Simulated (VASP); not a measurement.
Wanted: the native input for a VASP 6.6.1 run.

```yaml
Task: single point
Functional: PBEsol
Potentials_or_basis: VASP PAW PBE potentials, release 64 (O, H, Na_pv)
Cutoff: 520 eV
k_mesh: 1 × 1 × 1
Occupations: fermi-dirac, width 0.05 eV
Spin: no spin polarisation
Dipole_correction: no
Further_INCAR_settings: ALGO = Normal; EDIFF = 1e-06; NBANDS = 47
```

The structure of NaH13O7 lies in POSCAR:

```
NaH13O7
1.0
    6.6282230000      0.0000000000      0.0000000000
    0.0000000000      6.6282230000      0.0000000000
    0.0000000000      0.0000000000      6.6282230000
O H Na
7 13 1
Direct
    0.4854694841      0.5913349626      0.3298923407
    0.0917138726      0.7433515740      0.7070824262
    0.2970932028     -0.0779394417      0.1798973873
    0.8278085997      0.3922167374      0.3957470954
    0.6980000522      0.0379739788      0.0760384797
    0.3398044996      0.3086347578      0.7610938859
    1.0255991689      0.6735892863      0.2943775428
    0.4276259263      0.6864584972      0.4302058033
    0.6077647056      0.5267022549      0.3798906585
    0.0540567208      0.7073841662      0.5736379117
   -0.0205937549      0.8122237287      0.7744760549
    0.2504140250      0.0561085528      0.1985901802
    0.1854644903     -0.1836238763      0.2305746201
    0.8662502755      0.3503653996      0.5273962569
    0.9426810172      0.4958342530      0.3648036585
    0.5795520157     -0.0118131210      0.1547322714
    0.7288680541      0.1583682384      0.1491048204
    0.2754433579      0.3137643377      0.6291731585
    0.3873285494      0.1717051463      0.7911622768
    0.9080412654      0.7350989851      0.2296995741
    0.2747795299      0.5644197547      0.0404331598
```

These files were run (other wordings do the same):

INCAR

```
SYSTEM = NaH13O7
PREC = Accurate
ENCUT = 520
EDIFF = 1E-6
ISMEAR = -1
SIGMA = 0.05
LREAL = .False.
LASPH = .True.
NELM = 120
ALGO = Normal
ISIF = 2
LWAVE = .False.
LCHARG = .False.
GGA = PS
NBANDS = 47
GGA_COMPAT = .False.
```

KPOINTS

```
Automatic mesh
0
Gamma
  1 1 1
  0 0 0
```

Potentials or basis: VASP PAW PBE potentials, release 64 (O, H, Na_pv).

Launch:

```console
$ cat potpaw_PBE.64/O/POTCAR potpaw_PBE.64/H/POTCAR potpaw_PBE.64/Na_pv/POTCAR > POTCAR
$ mpirun -np 1 vasp_gam > vasp.out
```

Results of the run:

```json
{
 "Pressure": "0.2 GPa",
 "Largest force": "2.663 eV/Å"
}
```

Caveat: the k points lie up to 0.95 Å⁻¹ apart, too coarse for converged energies, forces and pressures; the PAW data sets were made with another functional, which shifts forces and pressure a little.

Wall time 38 s on 1 thread of Intel Xeon 8481C, on a shared host, peak memory 0.32 GiB.
